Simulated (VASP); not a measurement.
A run of VASP 6.6.1:

The input INCAR:

```
  PREC = Accurate
  ENCUT = 520
  EDIFF = 1E-6
  ISMEAR = 0
  SIGMA = 0.1
  LREAL = False
  LASPH = True
  NELM = 100
  ALGO = Normal
  ISIF = 2
  LWAVE = False
  LCHARG = True
  GGA = PE
  LELF = True
  LVHAR = True
  NBANDS = 34
```

KPOINTS

```
Automatic mesh
0
Gamma
  12 10 6
```

POSCAR

```
MnO2
1.0
    2.8653100486      0.0000000000      0.0000000000
    0.0000000000      3.6839756802      0.0000000000
    0.0000000000      0.0000000000      6.7815750819
Mn O
2 4
Direct
    0.0000000000      0.0000000000      0.6496732837
    0.5000000000      0.5000000000      0.3503267163
    0.0000000000      0.5000000000      0.5724925376
    0.5000000000      0.0000000000      0.4275074624
    0.0000000000      0.5000000000      0.2088054665
    0.5000000000      0.0000000000      0.7911945335
```

Potentials or basis: VASP PAW PBE potentials, release 64 (Mn_pv, O).

Run with:

```console
$ cat potpaw_PBE.64/Mn_pv/POTCAR potpaw_PBE.64/O/POTCAR > POTCAR
$ mpirun -np 1 vasp_std > vasp.out
```

Hardware: 1 thread of Intel(R) Xeon(R) 6975P-C (Granite Rapids), on a shared host.

Question: How long does it take, and how much memory?

Answer: Wall time 2.6 min on 1 thread of Intel(R) Xeon(R) 6975P-C (Granite Rapids) (shared host), peak memory 0.41 GiB. Counts: scf iterations 18, k points 168.
